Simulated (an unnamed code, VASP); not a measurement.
## Two plane-wave programs on AlN

INCAR

```
SYSTEM = AlN
PREC = Accurate ; ENCUT = 600
EDIFF = 1E-6 ; ISMEAR = 0
SIGMA = 0.05 ; LREAL = .FALSE.
LASPH = .TRUE. ; NELM = 120
ALGO = Normal ; ISIF = 2
LWAVE = .FALSE. ; LCHARG = .TRUE.
GGA = PE ; LELF = .TRUE.
LVHAR = .TRUE. ; NBANDS = 11
GGA_COMPAT = .FALSE.
```

KPOINTS

```
regular mesh
0
G
  14 14 14
  0 0 0
```

The input POSCAR:

```
AlN
1.0
    0.0000000000      2.0609751376      2.0609751376
    2.0609751376      0.0000000000      2.0609751376
    2.0609751376      2.0609751376      0.0000000000
Al N
1 1
Direct
    0.0000000000      0.0000000000      0.0000000000
    0.5000000000      0.5000000000      0.5000000000
```

Input for the unnamed code:

```yaml
crystal:
  lattice:
    - [0.0, 2.0609751376, 2.0609751376]
    - [2.0609751376, 0.0, 2.0609751376]
    - [2.0609751376, 2.0609751376, 0.0]
  atoms:
    - { symbol: Al, position: [0.0, 0.0, 0.0] }
    - { symbol: "N", position: [0.5, 0.5, 0.5] }
basis:
  ecutwfc: 420
  ecutrho_ratio: 4
kpoints:
  mp_grid: { grid: [14, 14, 14] }
hamiltonian:
  xc: pbe
scf:
  occupations: { method: gaussian, width: 0.05 }
output:
  forces: true
  stress: true
  eigenvalues: true
```

Alike in both runs: task single point; functional PBE; k mesh 14 × 14 × 14; occupations gaussian, width 0.05 eV; no spin polarisation.

|  | VASP | unnamed code |
| --- | --- | --- |
| version | VASP 6.6.1 | unnamed code |
| potentials or method | VASP PAW PBE potentials, release 64 (Al, N) | scalar-relativistic, plane waves, PAW |
| plane-wave cutoff (eV) | 600 | 420 |
| valence electrons in the cell | 8 | 8 |

```tsv
	VASP	unnamed code	unnamed code less VASP
gap on the k mesh at the Fermi level (eV)	4.06	4.08	+0.021
least direct gap on the mesh (eV)	4.87	4.86	-0.009
pressure (GPa)	-9.2	-8.8	+0.39
```

Run times:

- unnamed code: 0.32 s of wall time on 8 threads of an Arm Neoverse V1, started by `dft run input.yaml --threads 8 --pin off --max-ram 15360MiB --backend cpu --events-out ev --progress --plain --runs-dir out`.

Each run was timed once on a shared host, so it is rough. A run may also have computed things that aren't shown. The unnamed code was a development build. These times show the scale of the cost.
